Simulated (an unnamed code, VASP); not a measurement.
Si: VASP beside the unnamed code

INCAR

```
SYSTEM = Si
PREC = Accurate
ENCUT = 600
EDIFF = 1E-6
ISMEAR = 0
SIGMA = 0.1
LREAL = .False.
LASPH = .True.
NELM = 60
ALGO = Fast
ISIF = 3
LWAVE = .False.
LCHARG = .False.
GGA = PE
IBRION = 2
NSW = 100
EDIFFG = -0.01
```

File KPOINTS:

```
regular mesh
0
Gamma
  14 14 14
  0 0 0
```

The input POSCAR:

```
Si
1.0
   -1.9489385963      3.7614658035      3.2700929977
    1.9489385963     -3.7614658035      3.2700929977
    1.9489385963      3.7614658035     -3.2700929977
Si
4
Direct
    0.9431518634      0.3534961828      0.5896556806
    0.7361594978      0.6465038172      0.0896556806
    0.0568481366      0.6465038172      0.4103443194
    0.2638405022      0.3534961828      0.9103443194
```

Input for the unnamed code:

```yaml
crystal:
  lattice:
    - [-1.9489385963, 3.7614658035, 3.2700929977]
    - [1.9489385963, -3.7614658035, 3.2700929977]
    - [1.9489385963, 3.7614658035, -3.2700929977]
  atoms:
    - { symbol: Si, position: [0.9431518634, 0.3534961828, 0.5896556806] }
    - { symbol: Si, position: [0.7361594978, 0.6465038172, 0.0896556806] }
    - { symbol: Si, position: [0.0568481366, 0.6465038172, 0.4103443194] }
    - { symbol: Si, position: [0.2638405022, 0.3534961828, 0.9103443194] }
basis:
  ecutwfc: 420
kpoints:
  mp_grid: { grid: [14, 14, 14] }
hamiltonian:
  xc: pbe
scf:
  occupations: { method: gaussian, width: 0.1 }
output:
  forces: true
  stress: true
  eigenvalues: true
  write_density: true
  write_potential: true
  elf: true
  volumetric_format: npy
relax:
  adjacent_minimum: "off"
  f_tol: 0.01
  max_steps: 80
  cell: { stress_tol: 0.05 }
```

Alike in both runs: task relaxation of cell and atoms; functional PBE; k mesh 14 × 14 × 14; occupations gaussian, width 0.1 eV; no spin polarisation.

|  | VASP | unnamed code |
| --- | --- | --- |
| version | VASP 6.6.1 | unnamed code |
| potentials or method | VASP PAW PBE potentials, release 64 (Si) | scalar-relativistic, plane waves, PAW |
| plane-wave cutoff (eV) | 600 | 420 |
| valence electrons in the cell | 16 | 16 |

The unnamed code gave:

- gap on the k mesh at the Fermi level, each at its own relaxed structure (eV): none
- relaxed volume (Å³/atom): 23.96
- relaxed length of the cell vector where the two differ most in proportion (Å): 5.353

Q: Which values does VASP return?

A: gap on the k mesh at the Fermi level, each at its own relaxed structure (eV): none; relaxed volume (Å³/atom): 23.93; relaxed length of the cell vector where the two differ most in proportion (Å): 5.351.

A gap of «none» marks a metal or a gap that the smearing closes.

Time and hardware:

- unnamed code: 137 s of wall time on 1 thread of an Arm Neoverse V1, started by `dft run input.yaml --threads 1 --pin off --max-ram 2560MiB --backend cpu --events-out ev --progress --plain --runs-dir out`.

Each time is that of a single run on a host shared with other jobs, which can slow it. The unnamed code's time covers its whole relaxation, of 4 steps. The unnamed code was a development build. These times show the scale of the cost.
